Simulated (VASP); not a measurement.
Input of a VASP 6.6.1 run:

INCAR

```
SYSTEM = YFeC4N4
PREC = Accurate
ENCUT = 520
EDIFF = 1E-7
ISMEAR = 0
SIGMA = 0.1
LREAL = .FALSE.
LASPH = .TRUE.
NELM = 150
ALGO = Normal
ISIF = 2
LWAVE = .FALSE.
LCHARG = .FALSE.
ISPIN = 2
MAGMOM = 0 4 0 0 0 0 0 0 0 0
LORBIT = 11
LMAXMIX = 4
GGA = PE
NBANDS = 42
```

Contents of KPOINTS:

```
Automatic mesh
0
G
  4 4 4
  0 0 0
```

POSCAR

```
YFeC4N4
1.0
    6.3081983494      0.0000000000      0.0000000000
    0.0000000000      6.3081983494      0.0000000000
    0.0000000000      0.0000000000      6.3081983494
Y Fe C N
1 1 4 4
Direct
    0.0000000000      0.0000000000      0.0000000000
    0.5000000000      0.5000000000      0.5000000000
    0.2176721774      0.2176721774      0.2176721774
    0.2176721774      0.7823278226      0.7823278226
    0.7823278226      0.2176721774      0.7823278226
    0.7823278226      0.7823278226      0.2176721774
    0.3252170682      0.3252170682      0.3252170682
    0.3252170682      0.6747829318      0.6747829318
    0.6747829318      0.3252170682      0.6747829318
    0.6747829318      0.6747829318      0.3252170682
```

Potentials or basis: VASP PAW PBE potentials, release 64 (Y_sv, Fe, C, N).

Launch:

```bash
$ cat potpaw_PBE.64/Y_sv/POTCAR potpaw_PBE.64/Fe/POTCAR potpaw_PBE.64/C/POTCAR potpaw_PBE.64/N/POTCAR > POTCAR
$ mpirun -np 1 vasp_std > vasp.out
```

Q: Predict the largest force.

A: 0.365 eV/Å.

Q: Estimate the pressure.

A: 0.7 GPa.

Q: Estimate the net moment.

A: 3.00 μB per cell.

Forces on the atoms (eV/Å):
```
Y    0.000  0.000  0.000
Fe   0.000  0.000  0.000
C   -0.210 -0.210 -0.210
C   -0.210  0.210  0.210
C    0.210 -0.210  0.210
C    0.210  0.210 -0.210
N    0.159  0.159  0.159
N    0.159 -0.159 -0.159
N   -0.159  0.159 -0.159
N   -0.159 -0.159  0.159
```

Caveat: a cell with one magnetic atom can't hold antiferromagnetic order, which such compounds often take.

Timing: the PBE single point behind this (10 atoms in its input) needed 8.9 min on one MPI rank of Intel Xeon (Emerald Rapids). The host was shared with other jobs.
